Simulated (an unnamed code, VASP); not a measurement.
**EuH6N3: VASP beside the unnamed code**

```
Eu N H
1.0
    13.97000    0.00000    0.00000
     0.00000   14.70000    0.00000
     0.00000    0.00000    9.64000
Eu N H
1 3 6
Direct
  0.47385 0.49966 0.50862
  0.63302 0.50043 0.50242
  0.39492 0.63060 0.52604
  0.39464 0.36960 0.48043
  0.67762 0.55548 0.50954
  0.67764 0.44573 0.49080
  0.42451 0.69411 0.53305
  0.32253 0.64128 0.52641
  0.32212 0.36002 0.47672
  0.42326 0.30612 0.46680
```

Alike in both runs: task single point; functional PBE; k mesh 1 × 1 × 1; occupations gaussian, width 0.01 eV; collinear spin; Hubbard terms Eu f U = 5.0 eV.

|  | VASP | unnamed code |
| --- | --- | --- |
| version | VASP 6.6.1 | unnamed code |
| potentials or method | VASP PAW PBE potentials, release 64 (Eu, N, H) | scalar-relativistic, plane waves, PAW |
| plane-wave cutoff (eV) | 640 | 420 |
| valence electrons in the cell | 38 | 38 |

```tsv
	VASP	unnamed code	unnamed code less VASP
gap on the k mesh at the Fermi level (eV)	0.71	0.56	-0.147
rms of the force components (eV/Å)	0.051	0.067	+0.0160
net moment per atom (μB)	0.60	0.60	0.000
size of the moment on the site where the two differ most (μB)	6.07	6.02	-0.050
```

Site moments also hang on the region over which each program counts them. The programs project onto different local orbitals, so the same U acts differently, and such runs can settle in different states. The unnamed code's warnings: given moment on shells.

Spin-orbit coupling is off throughout.

How long it took:

|  | VASP | unnamed code |
| --- | --- | --- |
| wall time | not given | 111 s |
| run on | 4 cores (one MPI rank each) | 2 threads |
| processor | Intel Xeon Platinum 8375C (Ice Lake) | Arm Neoverse V2 |
| launch command | `mpirun -np 4 vasp_gam > vasp.out` | `dft run input.yaml --threads 2 --pin off --max-ram 5120MiB --backend cpu --events-out ev --progress --plain --runs-dir out` |

Each run was timed once on a shared host, so it is rough. A run may also have computed things that aren't shown. The unnamed code was a development build.
